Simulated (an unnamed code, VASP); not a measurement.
# TiO2 in VASP and in the unnamed code

```
CELL_PARAMETERS angstrom
2.87800 0.00000 0.00000
-1.43900 2.49242 0.00000
0.00000 0.00000 32.00000
ATOMIC_POSITIONS crystal
Ti 0.00000 0.00000 0.50000
O 0.33333 0.66667 0.53028
O 0.66667 0.33333 0.46972
```

Alike in both runs: task single point; functional PBE; dispersion D3(BJ); k mesh 9 × 9 × 1; occupations gaussian, width 0.02 eV; no spin polarisation.

|  | VASP | unnamed code |
| --- | --- | --- |
| version | VASP 6.6.1 | unnamed code |
| potentials or method | VASP PAW PBE potentials, release 64 (Ti_sv, O), cutoff 520 eV | scalar-relativistic, plane waves, PAW |
| valence electrons in the cell | 24 | 24 |

|  | VASP | unnamed code | unnamed code less VASP |
| --- | --- | --- | --- |
| gap on the k mesh at the Fermi level (eV) | 3.07 | 3.10 | +0.029 |
| least direct gap on the mesh (eV) | 3.11 | 3.13 | +0.018 |
| rms of the force components (eV/Å) | 0.479 | 0.447 | -0.0319 |

Atom by atom the forces differ by 0.032 eV/Å (rms over components).

Cost of the runs:

- unnamed code: 2.2 s of wall time on 1 thread of an Intel Xeon 6975P-C (Granite Rapids), started by `dft run input.yaml --threads 1 --pin off --max-ram 3072MiB --backend cpu --events-out ev --progress --plain --runs-dir out`.

Each time is that of a single run on a host shared with other jobs, which can slow it. A run may also have computed things that aren't shown. The unnamed code was a development build.
